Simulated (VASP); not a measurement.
# PdAu3 (Pm-3m) in VASP: a series of runs, part 2 of 2

VASP 6.6.1. Earlier steps stand in the parts before.

**4. Relaxation of cell and atoms, LDA**

This run uses another cell than the first one, of 30.01 Å³/atom.

INCAR reads:

```
SYSTEM = PdAu3
  PREC = Accurate
  ENCUT = 500
  EDIFF = 1E-7
  ISMEAR = 1
  SIGMA = 0.1
  LREAL = .FALSE.
  LASPH = .TRUE.
  NELM = 120
  ALGO = Normal
  ISIF = 3
  LWAVE = .FALSE.
  LCHARG = .FALSE.
  IBRION = 2
  NSW = 80
  EDIFFG = -0.01
  GGA_COMPAT = .FALSE.
  NELMIN = 4
```

KPOINTS reads:

```
regular mesh
0
G
  4 4 4
  0 0 0
```

POSCAR reads:

```
PdAu3
1.0
    4.9332417564      0.0000000000      0.0000000000
    0.0000000000      4.9332417564      0.0000000000
    0.0000000000      0.0000000000      4.9332417564
Pd Au
1 3
Direct
    0.0000000000      0.0000000000      0.0000000000
    0.5000000000      0.0000000000      0.0000000000
    0.0000000000      0.0000000000      0.5000000000
    0.0000000000      0.5000000000      0.0000000000
```

Potentials or basis: VASP PAW LDA potentials, release 64 (Pd, Au).

Run with:

```sh
cat potpaw_LDA.64/Pd/POTCAR potpaw_LDA.64/Au/POTCAR > POTCAR
mpirun -np 1 vasp_std > vasp.out
```

OUTCAR:

```text
SYSTEM = PdAu3
   PREC = Accurate
   ENCUT = 500
   EDIFF = 1E-7
   ISMEAR = 1
   LREAL = .FALSE.
   LASPH = .TRUE.
   NELM = 120
   ISIF = 3
   IBRION = 2
   NSW = 80
   EDIFFG = -0.01
   NELMIN = 4

 ion  position               nearest neighbor table
   1  0.000  0.000  0.000-   2 2.47   3 2.47   4 2.47   3 2.47   4 2.47   2 2.47
   2  0.500  0.000  0.000-   1 2.47   1 2.47   4 3.49   3 3.49   4 3.49   3 3.49   3 3.49   4 3.49
                             3 3.49   4 3.49
   3  0.000  0.000  0.500-   1 2.47   1 2.47   4 3.49   2 3.49   2 3.49   4 3.49   4 3.49   4 3.49
                             2 3.49   2 3.49
   4  0.000  0.500  0.000-   1 2.47   1 2.47   3 3.49   3 3.49   2 3.49   2 3.49   3 3.49   3 3.49
                             2 3.49   2 3.49

  LATTYP: Found a simple cubic cell.
 ALAT       =     4.9332417564

  Lattice vectors:

 A1 = (   4.9332417564,   0.0000000000,   0.0000000000)
 A2 = (   0.0000000000,   4.9332417564,   0.0000000000)
 A3 = (   0.0000000000,   0.0000000000,   4.9332417564)

Analysis of symmetry for initial positions (statically):
=====================================================================
 Subroutine PRICEL returns:
 Original cell was already a primitive cell.

[... 149 lines left out ...]

--------------------------------------- Ionic step        1  -------------------------------------------

 number of electron      42.9999994 magnetization

 Free energy of the ion-electron system (eV)
  ---------------------------------------------------
  ext. energy  EPLUGINS =         0.00000000
  ---------------------------------------------------
  free energy    TOTEN  =       -14.25107782 eV

  energy without entropy =      -14.24861123  energy(sigma->0) =      -14.25025562

------------------------ aborting loop because EDIFF is reached ----------------------------------------

  FORCE on cell =-STRESS in cart. coord.  units (eV):
  Direction    XX          YY          ZZ          XY          YZ          ZX
  --------------------------------------------------------------------------------------
  -------------------------------------------------------------------------------------
  Total        0.4584459      0.4584459      0.4584459      0.0000000     -0.0000000      0.0000000
  in kB        6.1178872      6.1178872      6.1178872      0.0000000     -0.0000000      0.0000000
  external PRESSURE =       6.1178872 kB  Pullay stress =       0.0000000 kB
[... 63 lines left out ...]
--------------------------------------- Ionic step        3  -------------------------------------------

 number of electron      42.9999996 magnetization

 Free energy of the ion-electron system (eV)
  ---------------------------------------------------
  ext. energy  EPLUGINS =         0.00000000
  ---------------------------------------------------
  free energy    TOTEN  =       -14.25333406 eV

  energy without entropy =      -14.25165470  energy(sigma->0) =      -14.25277427

 E-fermi :   1.6474     XC(G=0):  -9.2364

 val. band max:        1.6352156649   @ k =   0.0000   0.0000   0.0000
 cond. band min:       1.7042139253   @ k =   0.5000   0.5000   0.2500
 fundamental gap:      0.0689982604
 Fermi energy:         1.6474345528

 k-point     1 :       0.0000    0.0000    0.0000
  band No.  band energies     occupation
      1      -4.4911      2.00000
      2      -3.8316      2.00000
      3      -3.8316      2.00000
      4      -3.0160      2.00000
      5      -3.0160      2.00000
      6      -3.0160      2.00000
[... 300 lines left out ...]
  FREE ENERGIE OF THE ION-ELECTRON SYSTEM (eV)
  ---------------------------------------------------
  free  energy   TOTEN  =       -14.2533340612 eV

  energy  without entropy=      -14.2516547024  energy(sigma->0) =      -14.25277427

 reached required accuracy - stopping structural energy minimisation
```

CONTCAR:

```text
PdAu3
   1.00000000000000
     4.9494897763034507    0.0000000000000000    0.0000000000000000
     0.0000000000000000    4.9494897763034507    0.0000000000000000
    -0.0000000000000000   -0.0000000000000000    4.9494897763034507
  Pd              Au
     1     3
Direct
     0.0000000000000000    0.0000000000000000    0.0000000000000000
     0.5000000000000000    0.0000000000000000    0.0000000000000000
     0.0000000000000000    0.0000000000000000    0.5000000000000000
     0.0000000000000000    0.5000000000000000    0.0000000000000000

  0.00000000E+00  0.00000000E+00  0.00000000E+00
  0.00000000E+00  0.00000000E+00  0.00000000E+00
  0.00000000E+00  0.00000000E+00  0.00000000E+00
  0.00000000E+00  0.00000000E+00  0.00000000E+00
```

Run time: 41 s. Hardware: 1 thread of Intel Xeon (Emerald Rapids), shared host; peak memory 0.19 GiB.

What came out:

| Item | Value |
| --- | --- |
| Free energy | -14.2533 eV |
| Relaxed volume | 30.31 Å³/atom |
| Relaxed cell | a = 4.949 Å, b = 4.949 Å, c = 4.949 Å, α = 90.00°, β = 90.00°, γ = 90.00° |
| Space group after relaxing (to 0.1 Å) | Pm-3m (No. 221) |
| Energy gained by relaxing | 0.6 meV/atom |
| Ionic steps | 3 |
| Pressure after relaxing | 0.0 GPa |
| Band gap on the k mesh | zero (an odd number of electrons rules out a gap without spin polarisation) |

Step by step:
| step | energy change (eV) | largest force (eV/Å) | pressure (GPa) | volume (Å³) |
| --- | --- | --- | --- | --- |
| 1 | 0.0000 | 0.0000 | 0.61 | 120.06 |
| 2 | -0.0012 | 0.0000 | -0.40 | 122.06 |
| 3 | -0.0023 | 0.0000 | 0.00 | 121.25 |

Final structure:
```
Pd Au
1.0
     4.94949    0.00000    0.00000
     0.00000    4.94949    0.00000
     0.00000    0.00000    4.94949
Pd Au
1 3
Cartesian
  0.0000 0.0000 0.0000
  2.4747 0.0000 0.0000
  0.0000 0.0000 2.4747
  0.0000 2.4747 0.0000
```

Caveat: spin-orbit coupling is left out, which moves the levels of the heavy elements.

**5. Single point, LDA**

This run uses another cell than the first one, of 30.01 Å³/atom.

INCAR reads:

```
ALGO = Normal ; EDIFF = 1E-6
ENCUT = 500 ; GGA_COMPAT = False
ISIF = 2 ; ISMEAR = 1
LASPH = True ; LCHARG = False
LREAL = False ; LWAVE = False
NBANDS = 30 ; NELM = 120
PREC = Accurate ; SIGMA = 0.1
```

KPOINTS reads:

```
k-points
0
Gamma
  5 5 5
```

POSCAR is that of step 4.

Run with:

```sh
cat potpaw_LDA.64/Pd/POTCAR potpaw_LDA.64/Au/POTCAR > POTCAR
mpirun -np 1 vasp_std > vasp.out
```

Wall time 12 s (1 thread of Intel Xeon 8481C, shared host); peak memory 0.18 GiB.

The run converged. Its results:

```yaml
Free_energy: -14.2393 eV
Pressure: 0.2 GPa
Band_gap_on_the_k_mesh: zero (an odd number of electrons rules out a gap without spin polarisation)
```

Levels at points of the mesh, in eV from the Fermi level:
```csv
k point,band 19,band 20,band 21,band 22,band 23,band 24
"(0.00, 0.00, 0.00)",0.01,0.06,0.06,2.50,2.50,2.50
```

Caveat: spin-orbit coupling is left out, which moves the levels of the heavy elements.

**6. The runs side by side**

| task | cell | k mesh | gap on the mesh (eV) | pressure (GPa) | relaxed volume (Å³/atom) |
| --- | --- | --- | --- | --- | --- |
| relaxation of cell and atoms | relaxed from a = 4.440 Å, 4 atoms, atomic positions A | 5 × 5 × 5 | none | 0.0 | 30.07 |
| single point | a = 3.990 Å, 4 atoms, atomic positions B | 5 × 5 × 5 | none | 0.6 | - |
| relaxation of cell and atoms | relaxed from a = 4.933 Å, 4 atoms, atomic positions A | 4 × 4 × 4 | none | 0.0 | 30.31 |
| single point | a = 4.933 Å, 4 atoms, atomic positions A | 5 × 5 × 5 | none | 0.2 | - |

Alike in all rows: level LDA; potentials or basis VASP PAW LDA potentials, release 64 (Pd, Au); no spin polarisation; cutoff (eV) 500; smearing methfessel-paxton 0.1 eV.

Caveats: spin-orbit coupling is left out, which moves the levels of the heavy elements; the volume moved by over 15 % at a fixed basis, so the end points are rough (at least some runs).

Total energies depend on the potentials used, so only differences within one code and one set of settings carry meaning.

The gap in the log of VASP goes by the Fermi energy; the results here count the filled bands.